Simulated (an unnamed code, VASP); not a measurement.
One calculation of SiS3, two programs

The input INCAR:

```
  PREC = Accurate
  ENCUT = 500
  EDIFF = 1E-7
  ISMEAR = 0
  SIGMA = 0.1
  LREAL = False
  LASPH = True
  NELM = 120
  ALGO = Normal
  ISIF = 3
  LWAVE = False
  LCHARG = False
  GGA = PE
  IBRION = 2
  NSW = 90
  EDIFFG = -0.04
  GGA_COMPAT = False
  NELMIN = 4
```

KPOINTS

```
regular mesh
0
Gamma
  4 4 4
```

File POSCAR:

```
SiS3
1.0
    0.0000000000      3.5454724986      3.5454724986
    3.5454724986      0.0000000000      3.5454724986
    3.5454724986      3.5454724986      0.0000000000
Si S
1 3
Direct
    0.0000000000      0.0000000000      0.0000000000
    0.5000000000      0.5000000000      0.5000000000
    0.2500000000      0.2500000000      0.2500000000
    0.7500000000      0.7500000000      0.7500000000
```

Input for the unnamed code:

```yaml
crystal:
  lattice:
    - [0.0, 3.5454724986, 3.5454724986]
    - [3.5454724986, 0.0, 3.5454724986]
    - [3.5454724986, 3.5454724986, 0.0]
  atoms:
    - { symbol: Si, position: [0.0, 0.0, 0.0] }
    - { symbol: S, position: [0.5, 0.5, 0.5] }
    - { symbol: S, position: [0.25, 0.25, 0.25] }
    - { symbol: S, position: [0.75, 0.75, 0.75] }
basis:
  ecutwfc: 420
kpoints:
  mp_grid: { grid: [4, 4, 4] }
hamiltonian:
  xc: pbe
scf:
  occupations: { method: gaussian, width: 0.1 }
  lower_state_search: "off"
output:
  forces: true
  stress: true
  eigenvalues: true
relax:
  adjacent_minimum: "off"
  f_tol: 0.04
  max_steps: 70
  cell: { stress_tol: 0.4 }
```

Alike in both runs: task relaxation of cell and atoms; functional PBE; k mesh 4 × 4 × 4; occupations gaussian, width 0.1 eV; no spin polarisation.

|  | VASP | unnamed code |
| --- | --- | --- |
| version | VASP 6.6.1 | unnamed code |
| potentials or method | VASP PAW PBE potentials, release 64 (Si, S), cutoff 500 eV | scalar-relativistic, plane waves, PAW |
| valence electrons in the cell | 22 | 22 |

|  | VASP | unnamed code | unnamed code less VASP |
| --- | --- | --- | --- |
| gap on the k mesh at the Fermi level, each at its own relaxed structure (eV) | none | none | - |
| relaxed volume (Å³/atom) | 15.97 | 16.00 | +0.035 |
| relaxed cell length with the largest relative difference (Å) | 4.487 | 4.490 | +0.0033 |

A gap of «none» marks a metal or a gap that the smearing closes.

The k mesh is coarse, so the values compare programs but aren't converged. Noted on VASP's run: the volume moved by over 15 %.
